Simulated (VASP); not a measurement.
A run of VASP 6.6.1 is set up as follows.

The input INCAR:

```
SYSTEM = GaP
ALGO = Normal ; EDIFF = 1E-6
ENCUT = 500 ; GGA = PE
GGA_COMPAT = .False. ; ISIF = 2
ISMEAR = 0 ; LASPH = .True.
LCHARG = .False. ; LREAL = .False.
LWAVE = .False. ; NBANDS = 16
NELM = 120 ; PREC = Accurate
SIGMA = 0.01
```

Contents of KPOINTS:

```
k-points
0
Gamma
  10 10 10
  0 0 0
```

The input POSCAR:

```
GaP
1.0
    0.0000000000      2.7958106728      2.7958106728
    2.7958106728      0.0000000000      2.7958106728
    2.7958106728      2.7958106728      0.0000000000
Ga P
1 1
Direct
    0.0000000000      0.0000000000      0.0000000000
    0.2500000000      0.2500000000      0.2500000000
```

Potentials or basis: VASP PAW PBE potentials, release 64 (Ga_d, P).

Run with:

```console
$ cat potpaw_PBE.64/Ga_d/POTCAR potpaw_PBE.64/P/POTCAR > POTCAR
$ mpirun -np 1 vasp_std > vasp.out
```

(1) Predict the pressure.

(2) What does it give for the band gap on the k mesh?

Answers

(1) -3.2 GPa.

(2) 1.20 eV.

Caveat: the cell stands under tension.

Time and hardware: the PBE single point behind this (2 atoms in its input) needed 22 s (wall time) on one MPI rank of Intel Xeon 8481C. The host was shared with other jobs, which can slow a run.
